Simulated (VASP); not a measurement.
Runs of VASP 6.6.1 on Gd. It takes space group P6_3/mmc (No. 194, hexagonal). The conventional cell has a = 3.629 Å, b = 3.629 Å, c = 5.796 Å, α = 90.00°, β = 90.00°, γ = 120.00°. Gd (site symmetry -6m2) has 12 Gd at 3.58 to 3.63 Å within 4.7 Å. 

```csv
spin,fixed moment (μB),pressure (GPa),moment (μB)
"collinear, ferromagnetic start",10.59,(a),10.59
"collinear, zero start",0.0,17.2,0.00
"collinear, ferromagnetic start",5.29,6.8,5.29
"collinear, ferromagnetic start",15.88,1.3,15.88
"collinear, ferromagnetic start",-,(b),15.52
```

Alike in all rows: task single point; level PBE+U; potentials or basis VASP PAW PBE potentials, release 64 (Gd); Gd f U = 6.4 eV; cell as given; k mesh 9 × 9 × 5; cutoff (eV) 520; smearing fermi-dirac 0.1 eV.

Q: Estimate the missing entries.

A: (a) 5.0; (b) 1.1.

Caveats: the cell stands under pressure (at least some runs); the total moment is fixed, so each spin has its own Fermi level and the state may be an excited one (at least some runs); the total moment is fixed, so each spin has its own Fermi level (at least some runs).

Time and hardware: 5 timed runs behind this (PBE+U single point; inputs of 2 atoms) needed 5.8 to 25 min of wall time each (median 6.1 min), on one MPI rank of Intel Xeon Platinum 8175M (Skylake/Cascade Lake). Launch command: `mpirun -np 1 vasp_std > vasp.out`. The hosts were shared with other jobs.
